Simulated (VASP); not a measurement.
# Li16Nb16O47 (a cell with a defect) in VASP: single point with r2SCAN

Aim: the single point of Li16Nb16O47 (a cell with a defect) with r2SCAN.

Program: VASP 6.6.1. These are calculated values, not measurements. Logs are shortened: lines on timing, memory, paths and dates and some standing lists are left out, and cuts for length are marked.

### 1 The cell of the first run

The cell holds a defect, 79 atoms: a = 11.101 Å, b = 11.101 Å, c = 11.101 Å, α = 55.75°, β = 55.75°, γ = 55.75°.

### 2 Single point, r2SCAN

Input file POSCAR:

```
Li16Nb16O47
1.0
    5.1899002704      2.9963903182      9.3444464955
   -5.1899002704      2.9963903182      9.3444464955
    0.0000000000     -5.9927806363      9.3444464955
Li Nb O
16 16 47
Direct
    0.3616593369      0.3588853465      0.3628078383
    0.1005553299      0.0955914141      0.1287368423
    0.3607954692      0.3571426405      0.8774382562
    0.1067262278      0.1074652159      0.6093616140
    0.3522312770      0.8602184385      0.3593823647
    0.1138560341      0.6040836630      0.1083708809
    0.3631836082      0.8472902612      0.8601643313
    0.0774145500      0.6296755180      0.6025042925
    0.8848801239      0.3459121472      0.3468675159
    0.6006882060      0.1216561122      0.1058804311
    0.8562041962      0.3619966960      0.8591332529
    0.6035776593      0.1173451291      0.6070613790
    0.8608557882      0.8599478947      0.3660404391
    0.6082109154      0.6084743300      0.1055153682
    0.8555060750      0.8634268562      0.8546323707
    0.6207422026      0.6224812663      0.6249015384
    0.5461004287      0.5126982642      0.4714377730
    0.2490455426      0.2471721156      0.2528641579
    0.4971870742      0.4985983462      1.0024948489
    0.2437558629      0.2319917452      0.7627316115
    0.4989273239      0.9993021940      0.4993143902
    0.2484286380      0.7470262568      0.2522472150
    0.4947822866      1.0034468701      0.9978744488
    0.2507812672      0.7493320537      0.7460079205
    0.9998925716      0.4991061443      0.4976502044
    0.7506393574      0.2480316555      0.2487702119
    1.0009686247      0.5044440724      0.9924595254
    0.7453676566      0.2520877757      0.7480498558
    0.9961475065      0.9984782242      0.5032306188
    0.7566883175      0.7689210101      0.2325385484
    1.0002172188      0.9977352795      0.9973708903
    0.7427549809      0.7528197355      0.7519038265
    0.1379387845      0.3198392506      0.4455404785
    0.3200532007      0.4445489261      0.1412413029
    0.4436115469      0.1422915368      0.3219831954
    0.1929238617      0.0707839938      0.3906780469
    0.3943698786      0.1896983256      0.0742374967
    0.0774314144      0.3890750265      0.1868969455
    0.1538553524      0.3365852073      0.9173798163
    0.4384199959      0.1487815316      0.8181834153
    0.1972816740      0.0542906829      0.8941481361
    0.3879735837      0.2005975136      0.5734749761
    0.0757528437      0.3892214893      0.6953607298
    0.1365318264      0.8217396512      0.4456931509
    0.3192235284      0.9451234956      0.1401083776
    0.4440011410      0.6365505370      0.3282876343
    0.1935593205      0.5686508554      0.3972961104
    0.3895913690      0.6927819657      0.0743851583
    0.0700578496      0.8872222665      0.1973413468
    0.1340761838      0.8189952795      0.9475098564
    0.3199302855      0.9436515884      0.6392697398
    0.4419187257      0.6430549535      0.8225507668
    0.1966617871      0.5716685142      0.8889508656
    0.3879632501      0.6848309545      0.5716453011
    0.0707490574      0.8901827161      0.6940013509
    0.6330698974      0.3233314006      0.4473668886
    0.8278430652      0.4429614456      0.1353131261
    0.9417961321      0.1425767746      0.3233262236
    0.6932443208      0.0715903140      0.3900003926
    0.8946943108      0.1922224255      0.0710985594
    0.5731927634      0.3901931602      0.1927153252
    0.6377714036      0.3234394549      0.9418489556
    0.8205677234      0.4441839188      0.6417980020
    0.9431569543      0.1376956358      0.8230370467
    0.6923628797      0.0734905241      0.8889171043
    0.8883327051      0.1966053017      0.5712547201
    0.5631917030      0.3888295550      0.6926883083
    0.6368677664      0.8205142135      0.4450648810
    0.8123011139      0.9506234865      0.1423817688
    0.9461227553      0.6413249420      0.3199754966
    0.7201326664      0.5617210857      0.3769256479
    0.8911327245      0.6994414911      0.0653877988
    0.5712419217      0.8836465236      0.1961547778
    0.6363974046      0.8246064945      0.9440416388
    0.8167913118      0.9474148263      0.6408159766
    0.9425865369      0.6454949836      0.8175089260
    0.6924012169      0.5727508148      0.8903835240
    0.8852131066      0.6954041894      0.5736582284
    0.5658275911      0.8915503668      0.6953971004
```

Input file INCAR.step1:

```
PREC = Accurate
ENCUT = 720
ISMEAR = -1
SIGMA = 0.01
LREAL = Auto
LASPH = True
NELM = 120
NELECT = 536.0
NBANDS = 314
GGA = PE
ALGO = Normal
EDIFF = 1E-5
LWAVE = True
LCHARG = False
GGA_COMPAT = False
```

Input file INCAR.step2:

```
PREC = Accurate
ENCUT = 720
EDIFF = 1E-6
ISMEAR = -1
SIGMA = 0.01
LREAL = Auto
LASPH = True
NELM = 120
ALGO = Normal
ISIF = 2
LWAVE = False
LCHARG = False
METAGGA = R2SCAN
LMIXTAU = True
NELECT = 536.0
NBANDS = 314
ISTART = 1
GGA_COMPAT = False
```

Input file KPOINTS:

```
regular mesh
0
Gamma
  1 1 1
```

Potentials or basis: VASP PAW PBE potentials, release 64 (Li_sv, Nb_sv, O).

The run is started by

```console
$ cat potpaw_PBE.64/Li_sv/POTCAR potpaw_PBE.64/Nb_sv/POTCAR potpaw_PBE.64/O/POTCAR > POTCAR
$ cp INCAR.step1 INCAR
$ mpirun -np 1 vasp_gam > vasp.out
$ cp INCAR.step2 INCAR
$ mpirun -np 1 vasp_gam > vasp.out
```

OUTCAR:

```text
PREC = Accurate
   ENCUT = 720
   EDIFF = 1E-6
   ISMEAR = -1
   LREAL = Auto
   LASPH = True
   NELM = 120
   ISIF = 2
   METAGGA = R2SCAN
   NELECT = 536.0
   ISTART = 1

 ion  position               nearest neighbor table
   1  0.362  0.359  0.363-  42 2.05  47 2.09  61 2.09  35 2.26
   2  0.101  0.096  0.129-  58 2.00  45 2.06  49 2.16  60 2.21
   3  0.361  0.357  0.877-  37 1.98  53 2.05  67 2.07  39 2.20
   4  0.107  0.107  0.609-  33 2.09  51 2.09  64 2.10  55 2.23  66 2.24  36 2.24
   5  0.352  0.860  0.359-  36 2.07  73 2.12  54 2.13  44 2.22  45 2.23  46 2.25
   6  0.114  0.604  0.108-  34 2.04  50 2.07  70 2.11  38 2.23  53 2.24
   7  0.363  0.847  0.860-  41 2.06  79 2.06  48 2.08  52 2.12  51 2.28
   8  0.077  0.630  0.603-  78 1.99  44 2.03  76 2.03  47 2.18  43 2.26
   9  0.885  0.346  0.347-  38 1.97  66 2.08  58 2.11  71 2.12  57 2.27
  10  0.601  0.122  0.106-  62 2.03  35 2.08  69 2.11  37 2.14  65 2.28
  11  0.856  0.362  0.859-  77 2.08  60 2.12  43 2.14  63 2.24  62 2.26
  12  0.604  0.117  0.607-  56 2.03  40 2.08  75 2.12  42 2.20  59 2.27
  13  0.861  0.860  0.366-  78 2.03  49 2.06  59 2.07
  14  0.608  0.608  0.106-  74 2.11  57 2.15  46 2.17  77 2.21  48 2.22  61 2.23
  15  0.856  0.863  0.855-  65 2.08  72 2.09  55 2.09  75 2.21  76 2.24  74 2.25
  16  0.621  0.622  0.625-  68 1.99  52 1.99  63 2.00
  17  0.546  0.513  0.471-  71 1.84  56 1.87  46 1.87  67 2.09  54 2.09
[... 48 lines left out ...]
  66  0.888  0.197  0.571-  28 1.87   9 2.08  29 2.17   4 2.24
  67  0.563  0.389  0.693-  28 1.91   3 2.07  17 2.09
  68  0.637  0.821  0.445-  21 1.88  16 1.99  30 2.19
  69  0.812  0.951  0.142-  31 1.93  30 1.97  10 2.11
  70  0.946  0.641  0.320-  25 1.87   6 2.11  30 2.18
  71  0.720  0.562  0.377-  17 1.84  30 2.05   9 2.12
  72  0.891  0.699  0.065-  30 1.86  15 2.09  27 2.17
  73  0.571  0.884  0.196-  30 1.85   5 2.12  23 2.21
  74  0.636  0.825  0.944-  23 1.88  14 2.11  32 2.14  15 2.25
  75  0.817  0.947  0.641-  29 1.87  12 2.12  32 2.17  15 2.21
  76  0.943  0.645  0.818-  27 1.87   8 2.03  32 2.18  15 2.24
  77  0.692  0.573  0.890-  32 1.87  11 2.08  19 2.18  14 2.21
  78  0.885  0.695  0.574-  32 1.89   8 1.99  13 2.03  25 2.20
  79  0.566  0.892  0.695-  32 1.88   7 2.06  21 2.15

  LATTYP: Found a trigonal (rhomboedric) cell.
 ALAT       =    11.1009954537
 COS(alpha) =     0.5628563531

  Lattice vectors:

 A1 = (   5.1899002704,   2.9963903182,   9.3444464955)
 A2 = (  -5.1899002704,   2.9963903182,   9.3444464955)
 A3 = (   0.0000000000,  -5.9927806363,   9.3444464955)

Analysis of symmetry for initial positions (statically):
=====================================================================
 Subroutine PRICEL returns:
 Original cell was already a primitive cell.

 Routine SETGRP: Setting up the symmetry group for a
 trigonal (rhombohedral) supercell.

 Subroutine GETGRP returns: Found  1 space group operations
 (whereof  1 operations were pure point group operations)
 out of a pool of 12 trial point group operations.

The static configuration has the point symmetry C_1 .

Analysis of symmetry for dynamics (positions and initial velocities):
=====================================================================
 Subroutine PRICEL returns:
 Original cell was already a primitive cell.

 Routine SETGRP: Setting up the symmetry group for a
 trigonal (rhombohedral) supercell.

 Subroutine GETGRP returns: Found  1 space group operations
 (whereof  1 operations were pure point group operations)
 out of a pool of 12 trial point group operations.

The dynamic configuration has the point symmetry C_1 .

 Subroutine INISYM returns: Found  1 space group operations
 (whereof  1 operations are pure point group operations),
[... 198 lines left out ...]
     0.000000000  0.000000000  0.000000000

 Subroutine IBZKPT returns following result:
 ===========================================

 Found      1 irreducible k-points:

 Following reciprocal coordinates:
            Coordinates               Weight
  0.000000  0.000000  0.000000      1.000000
   k-points           NKPTS =      1   k-points in BZ     NKDIM =      1   number of bands    NBANDS=    314
   number of dos      NEDOS =    301   number of ions     NIONS =     79
   total plane-waves  NPLWV = 941192
   dimension x,y,z NGX =    98 NGY =   98 NGZ =   98
   dimension x,y,z NGXF=   196 NGYF=  196 NGZF=  196
   ions per type =              16  16  47
   NGX,Y,Z   is equivalent  to a cutoff of  14.68, 14.68, 14.68 a.u.
   NGXF,Y,Z  is equivalent  to a cutoff of  29.35, 29.35, 29.35 a.u.
 SYSTEM =  unknown system
   PREC   = accura    normal or accurate (medium, high low for compatibility)
   ISTART =      1    job   : 0-new  1-cont  2-samecut
   ICHARG =      0    charge: 1-file 2-atom 10-const
   ISPIN  =      1    spin polarized calculation?
   LNONCOLLINEAR =      F non collinear calculations
   LSORBIT =      F    spin-orbit coupling
   LASPH  =      T    aspherical Exc in radial PAW
   ENCUT  =  720.0 eV  52.92 Ry    7.27 a.u.  24.29 24.29 24.29*2*pi/ulx,y,z
   NELM   =    120;   NELMIN=  2; NELMDL=  0     # of ELM steps
   EDIFF  = 0.1E-05   stopping-criterion for ELM
   LREAL  =      T    real-space projection
   EDIFFG = 0.1E-04   stopping-criterion for IOM
   NSW    =      0    number of steps for IOM
   IBRION =     -1    ionic relax: 0-MD 1-quasi-New 2-CG
   NFREE  =      0    steps in history (QN), initial steepest desc. (CG)
   ISIF   =      2    stress and relaxation
   ISYM   =      2    0-nonsym 1-usesym 2-fastsym
   POTIM  = 0.5000    time-step for ionic-motion
   TEBEG  =    0.0;   TEEND  =   0.0 temperature during run
   PSTRESS=    0.0 pullay stress
   NELECT =     536.0000    total number of electrons
   NUPDOWN=      -1.0000    fix difference up-down
   EMIN   =  10.00;   EMAX   =-10.00  energy-range for DOS
   EFERMI =   0.00;   METHOD = LEGACY
   ISMEAR =    -1;   SIGMA  =   0.01  broadening in eV -4-tet -1-fermi 0-gaus
   EFERMI_NEDOS =   21; number of points for ismear=-14 and -15
   IALGO  =     38    algorithm
   IMIX   =      4    mixing-type and parameters
     AMIX     =   0.40;   BMIX     =  1.00
     AMIX_MAG =   1.60;   BMIX_MAG =  1.00
  volume/ion in A,a.u.               =      11.04        74.48
  Fermi-wavevector in a.u.,A,eV,Ry     =   1.392010  2.630517 26.363898  1.937692
  Thomas-Fermi vector in A             =   2.515794
   LORBIT       =      0    0 simple, 1 ext, 2 COOP (PROOUT), +10 PAW based schemes
   METAGGA = R2SCAN    functional components
   LHFCALC =     F    Hartree Fock is set to
   AEXX    =    0.0000 exact exchange contribution
   IVDW    =     0    specifies the selected vdW correction
   LEPSILON=     F    determine dielectric tensor
   LRPA    =     F    only Hartree local field effects (RPA)
 non-spin polarized calculation
  energy-cutoff  :      720.00
  volume of cell :      871.89
 maximum number of plane-waves:     19155
 NGX is ok and might be reduce to    98
   NGX = 49   NGY = 49   NGZ = 49

 number of electron     535.9999997 magnetization

 Free energy of the ion-electron system (eV)
  ---------------------------------------------------
  ext. energy  EPLUGINS =         0.00000000
  ---------------------------------------------------
  free energy    TOTEN  =      -949.70342977 eV

  energy without entropy =     -949.70342977  energy(sigma->0) =     -949.70342977

 E-fermi :   3.1783     XC(G=0): -11.2150

 val. band max:        2.8884627222   @ k =   0.0000   0.0000   0.0000
 cond. band min:       6.6466542867   @ k =   0.0000   0.0000   0.0000
 fundamental gap:      3.7581915644
 Fermi energy:         3.1782664866

 k-point     1 :       0.0000    0.0000    0.0000
  band No.  band energies     occupation
      1     -53.2615      2.00000
      2     -53.1458      2.00000
      3     -53.1191      2.00000
      4     -53.0959      2.00000
      5     -53.0883      2.00000
      6     -53.0748      2.00000
[... 272 lines left out ...]
    279       7.2271      0.00000
    280       7.3007      0.00000
 [bands above 280 left out]

------------------------ aborting loop because EDIFF is reached ----------------------------------------

  FORCE on cell =-STRESS in cart. coord.  units (eV):
  Direction    XX          YY          ZZ          XY          YZ          ZX
  --------------------------------------------------------------------------------------
  -------------------------------------------------------------------------------------
  Total      -43.3778396    -36.1740038    -39.7480569      0.4917383      6.0846926     -0.2163427
  in kB      -79.7106355    -66.4729470    -73.0405872      0.9036129     11.1811635     -0.3975489
  external PRESSURE =     -73.0747232 kB  Pullay stress =       0.0000000 kB

 VOLUME and BASIS-vectors are now :
 -----------------------------------------------------------------------------
  energy-cutoff  :      720.00
  volume of cell :      871.89
      direct lattice vectors                 reciprocal lattice vectors
     5.189900270  2.996390318  9.344446495     0.096340965  0.055622482  0.035671811
    -5.189900270  2.996390318  9.344446495    -0.096340965  0.055622482  0.035671811
     0.000000000 -5.992780636  9.344446495     0.000000000 -0.111244964  0.035671811

 POSITION                                       TOTAL-FORCE (eV/Angst)
 -----------------------------------------------------------------------------------
      0.01440     -0.01519     10.12333        -0.039934      0.002948     -0.005664
      0.02576     -0.18376      3.03586        -0.015368     -0.000516     -0.053118
      0.01896     -3.10707     14.90791        -0.017941      0.023107     -0.044143
     -0.00384     -3.00997      7.69565        -0.002865     -0.014386     -0.028406
     -2.63640      1.47927     14.68790         0.014088     -0.005247      0.002488
     -2.54423      1.50178      7.72141         0.016209     -0.001788     -0.005012
[... 71 lines left out ...]
      0.98509      1.29834     20.13051        -0.010352     -0.089909      0.027692
     -1.69047      0.19951     20.11649         0.093383      0.030730      0.007783
 -----------------------------------------------------------------------------------
    total drift:                               -0.020309      0.040654      0.075883

  FREE ENERGIE OF THE ION-ELECTRON SYSTEM (eV)
  ---------------------------------------------------
  free  energy   TOTEN  =      -949.7034297685 eV

  energy  without entropy=     -949.7034297685  energy(sigma->0) =     -949.70342977
```

Wall time 2.5 h (1 thread of Intel Xeon 8259CL, shared host); peak memory 2 GiB.

Results:

| Quantity | Value |
| --- | --- |
| Free energy | -949.7034 eV |
| Largest force | 0.153 eV/Å |

Forces on the atoms (eV/Å):
```
Li  -0.040  0.003 -0.006
Li  -0.015 -0.001 -0.053
Li  -0.018  0.023 -0.044
Li  -0.003 -0.014 -0.028
Li   0.014 -0.005  0.002
Li   0.016 -0.002 -0.005
Li  -0.009  0.014 -0.023
Li  -0.018  0.003 -0.019
Li   0.033  0.003  0.000
Li   0.004  0.006 -0.019
Li  -0.014 -0.050 -0.010
Li   0.042  0.010 -0.019
Li  -0.017  0.021  0.006
Li  -0.009  0.035 -0.018
Li   0.007  0.008 -0.033
Li  -0.010 -0.016  0.003
Nb   0.025  0.060  0.001
Nb   0.001  0.005 -0.017
Nb  -0.006 -0.011 -0.022
Nb   0.022 -0.030 -0.059
Nb  -0.001  0.017 -0.034
Nb  -0.017  0.014 -0.039
Nb   0.024 -0.017 -0.009
Nb  -0.014 -0.043 -0.010
Nb   0.005 -0.009 -0.034
Nb  -0.017 -0.013 -0.048
Nb  -0.031  0.012 -0.001
Nb   0.046 -0.018 -0.005
Nb  -0.003 -0.011 -0.024
Nb   0.010  0.022 -0.013
Nb   0.017  0.014 -0.018
Nb   0.001 -0.011 -0.024
O   -0.097  0.041  0.009
O    0.086  0.074  0.013
O    0.023 -0.108  0.004
O   -0.083  0.065  0.020
O   -0.020 -0.092  0.006
O    0.096  0.019  0.024
O   -0.060 -0.004 -0.005
O    0.036 -0.122 -0.007
O   -0.107  0.068  0.014
O    0.001 -0.119 -0.009
O    0.086  0.004 -0.027
O   -0.109  0.039  0.019
O    0.075  0.060  0.017
O    0.045 -0.042  0.056
O   -0.097  0.070 -0.008
O   -0.011 -0.096  0.006
O    0.106  0.032  0.030
O   -0.097  0.044  0.019
O    0.082  0.065  0.015
O    0.014 -0.106  0.022
O   -0.090  0.063  0.017
O   -0.005 -0.048  0.036
O    0.095  0.040  0.006
O   -0.071  0.088  0.069
O    0.069  0.055  0.021
O    0.018 -0.099  0.012
O   -0.076  0.070  0.021
O   -0.013 -0.100  0.004
O    0.099  0.039  0.009
O   -0.097  0.029  0.012
O    0.079  0.072  0.011
O    0.028 -0.094  0.020
O   -0.082  0.071  0.012
O   -0.024 -0.102  0.012
O    0.109  0.077  0.041
O   -0.109  0.048  0.038
O    0.112  0.030 -0.045
O    0.018 -0.093  0.022
O   -0.122 -0.039 -0.085
O   -0.033 -0.089  0.033
O    0.101  0.053  0.042
O   -0.094  0.043  0.006
O    0.091  0.071  0.026
O    0.008 -0.107  0.016
O   -0.090  0.067  0.014
O   -0.010 -0.090  0.028
O    0.093  0.031  0.008
```

Levels at points of the mesh, in eV from the Fermi level:
```csv
k point,band 264,band 265,band 266,band 267,band 268,band 269,band 270,band 271,band 272,band 273
"(0.00, 0.00, 0.00)",-0.49,-0.48,-0.37,-0.34,-0.29,3.47,3.63,3.72,3.80,3.85
```

Caveat: the k points lie up to 0.73 Å⁻¹ apart; the cell carries a net charge on a neutralising background, which shifts energy and pressure; the cell is charged against a uniform background, so pressure and absolute levels hang on convention; the PAW data sets were made with another functional, which shifts forces and pressure a little.
